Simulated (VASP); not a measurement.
The system is GaN.

```
CELL_PARAMETERS angstrom
0.00000 2.26842 2.26842
2.26842 0.00000 2.26842
2.26842 2.26842 0.00000
ATOMIC_POSITIONS crystal
Ga 0.00000 0.00000 0.00000
N 0.25000 0.25000 0.25000
```

```yaml
Program: VASP 6.6.1
Task: relaxation of cell and atoms
Functional: r2SCAN
Potentials_or_basis: VASP PAW PBE potentials, release 64 (Ga_d, N)
Cutoff: 600 eV
k_mesh: 7 × 7 × 7
Occupations: gaussian, width 0.03 eV
Spin: no spin polarisation
```

At the start: pressure -3.8 GPa; volume 11.67 Å³/atom.

Question: Where does the relaxation end?

Answer: Over 5 steps the energy falls by 2.6 meV/atom and the volume is 11.44 Å³/atom (-2.0 %); space group F-43m (No. 216, to 0.1 Å) before and after.

Step by step:
| step | energy change (eV) | largest force (eV/Å) | pressure (GPa) | volume (Å³) |
| --- | --- | --- | --- | --- |
| 1 | 0.0000 | 0.0000 | -3.78 | 23.35 |
| 2 | -0.0001 | 0.0000 | 4.68 | 22.43 |
| 3 | -0.0057 | 0.0000 | 0.18 | 22.86 |
| 4 | -0.0057 | 0.0000 | -0.05 | 22.88 |
| 5 | -0.0052 | 0.0000 | -0.02 | 22.88 |

Final structure:
```xyz
2
Lattice="0.0000 2.2533 2.2533 2.2533 0.0000 2.2533 2.2533 2.2533 0.0000" Properties=species:S:1:pos:R:3 pbc="T T T"
Ga    0.0000    0.0000    0.0000
N     1.1267    1.1267    1.1267
```

Where two steps share one volume, the run began anew on that cell with a basis built for it.

Caveat: the PAW data sets were made with another functional, which shifts forces and pressure a little.

Cost: the r2SCAN cell relaxation behind this (2 atoms in its input) needed 2.3 min of wall time on one MPI rank of Intel Xeon 6975P-C (Granite Rapids). The command was `mpirun -np 1 vasp_std > vasp.out`. The host was shared with other jobs, which can slow a run.
